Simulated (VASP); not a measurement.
AlC:

```xyz
4
Lattice="2.6000 0.0000 0.0000 -1.3000 2.2517 0.0000 0.0000 0.0000 9.2000" Properties=species:S:1:pos:R:3 pbc="T T T"
Al    0.0000    1.5011    3.2476
Al    1.3000    0.7506    5.9524
C     0.0000    1.5011    0.0000
C     1.3000    0.7506    0.0000
```

| Item | Value |
| --- | --- |
| Program | VASP 6.6.1 |
| Task | relaxation of cell and atoms |
| Functional | PBE |
| Potentials or basis | VASP PAW PBE potentials, release 64 (Al, C_h) |
| Cutoff | 1300 eV |
| k mesh | 8 × 8 × 2 |
| Occupations | gaussian, width 0.2 eV |
| Spin | no spin polarisation |

At the start: pressure -5.7 GPa; volume 13.46 Å³/atom.

Problem. How do energy, volume and symmetry change on relaxing?

Solution. Over 14 steps the energy falls by 36.8 meV/atom and the volume is 14.95 Å³/atom (+11.0 %); space group P-3m1 (No. 164, to 0.1 Å) before and after.

The path:
```
step  energy change (eV)  largest force (eV/Å)  pressure (GPa)  volume (Å³)
   1              0.0000                0.4029           -5.66        53.86
   2              0.0213                0.3958            9.14        50.22
   3             -0.0516                0.4017            0.54        52.15
   4             -0.0654                0.3273            0.61        52.24
   5             -0.0895                0.1984            0.96        52.50
   6             -0.0910                0.2567            1.15        52.59
   7             -0.1019                0.0747            0.93        53.13
   8             -0.1122                0.4416            0.46        54.55
   9             -0.1213                0.3802            0.55        55.10
  10             -0.1385                0.1871            0.91        56.75
  11             -0.1402                0.2341            1.85        60.02
  12             -0.1438                0.0616            1.45        58.67
  13             -0.1461                0.0906           -0.98        60.49
  14             -0.1473                0.0799           -0.10        59.81
```

Final structure:
```
CELL_PARAMETERS angstrom
2.55942 0.00000 0.00000
-1.27971 2.21653 0.00000
0.00000 0.00000 10.54241
ATOMIC_POSITIONS crystal
Al 0.33333 0.66667 0.37851
Al 0.66667 0.33333 0.62149
C 0.33333 0.66667 0.00026
C 0.66667 0.33333 0.99974
```

Caveat: the relaxation stopped at a loose force limit of 0.08 eV/Å, so its end isn't a converged minimum.

Run time: the PBE cell relaxation behind this (4 atoms in its input) needed 4.5 min of wall time on one MPI rank of AMD EPYC 9R45 (Zen 5). Launch command: `mpirun -np 1 vasp_std > vasp.out`. The host was shared with other jobs.
